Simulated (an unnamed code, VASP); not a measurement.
Sb: VASP beside the unnamed code

```
CELL_PARAMETERS angstrom
3.04218 0.00000 0.00000
0.00000 3.04218 0.00000
0.00000 0.00000 3.04218
ATOMIC_POSITIONS crystal
Sb 0.00000 0.00000 0.00000
```

Alike in both runs: functional LDA; k mesh 20 × 20 × 20; occupations fermi-dirac, width 0.15 eV; no spin polarisation.

The unnamed code relaxed the structure, and its values are those at the end. VASP's run is a single point on that final structure, the one shown.

```csv
,VASP,unnamed code
version,VASP 6.6.1,unnamed code
potentials or method,"VASP PAW LDA potentials, release 64 (Sb), cutoff 520 eV","scalar-relativistic, plane waves, PAW"
valence electrons in the cell,5,15
```

The unnamed code gave:

```
gap on the k mesh at the Fermi level (eV) : none
pressure (GPa)                            : 0.0
```

Question: Which values does VASP return?

Answer: gap on the k mesh at the Fermi level (eV): none; pressure (GPa): 0.2.

LDA's correlation is that of Perdew and Zunger in VASP and of Perdew and Wang (1992) in the unnamed code. A gap of «none» marks a metal or a gap that the smearing closes. VASP's potentials hold 5 valence electrons a cell and the unnamed code's 15, so a difference there can come from the potentials and not from the codes.

Neither program's run includes spin-orbit coupling.

Run times:

|  | VASP | unnamed code |
| --- | --- | --- |
| wall time | not given | 5.1 s |
| run on | 1 core | 4 threads |
| processor | Intel Xeon 6975P-C | AMD EPYC 7R43 (Zen 3) |
| launch command | `mpirun -np 1 vasp_std > vasp.out` | `dft run input.yaml --threads 4 --pin off --max-ram 10240MiB --backend cpu --events-out ev --progress --plain --runs-dir out` |

Each run was timed once on a shared host, so it is rough. The unnamed code's time covers its whole relaxation, of 4 steps. The unnamed code was a development build. These times show the scale of the cost.
